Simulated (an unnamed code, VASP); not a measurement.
# MgO: VASP beside the unnamed code

```xyz
2
Lattice="3.1660 0.0000 0.0000 -1.5830 2.7418 0.0000 0.0000 0.0000 28.0000" Properties=species:S:1:pos:R:3 pbc="T T T"
Mg    0.0000    1.8279   14.2145
O     1.5830    0.9139   13.7855
```

Alike in both runs: task single point; functional LDA; k mesh 9 × 9 × 1; occupations gaussian, width 0.02 eV; no spin polarisation.

```csv
,VASP,unnamed code
version,VASP 6.6.1,unnamed code
potentials or method,"VASP PAW LDA potentials, release 64 (Mg, O), cutoff 520 eV","scalar-relativistic, plane waves, PAW"
valence electrons in the cell,8,16
```

```tsv
	VASP	unnamed code	unnamed code less VASP
gap on the k mesh at the Fermi level (eV)	2.22	2.25	+0.022
least direct gap on the mesh (eV)	2.22	2.25	+0.022
rms of the force components (eV/Å)	1.174	1.161	-0.0129
```

LDA's correlation is that of Perdew and Zunger in VASP and of Perdew and Wang (1992) in the unnamed code. Atom by atom the forces differ by 0.013 eV/Å (rms over components). VASP's potentials hold 8 valence electrons a cell and the unnamed code's 16, so a difference there can come from the potentials and not from the codes.

How long it took:

|  | VASP | unnamed code |
| --- | --- | --- |
| wall time | not given | 0.66 s |
| run on | 1 core | 4 threads |
| processor | Intel Xeon Platinum 8175M (Skylake/Cascade Lake) | Intel Xeon 6975P-C (Granite Rapids) |
| launch command | `mpirun -np 1 vasp_std > vasp.out` | `dft run input.yaml --threads 4 --pin off --max-ram 12288MiB --backend cpu --events-out ev --progress --plain --runs-dir out` |

Each time is that of a single run on a host shared with other jobs, which can slow it. A time includes anything else that the run computed. The unnamed code was a development build. These times show the scale of the cost.
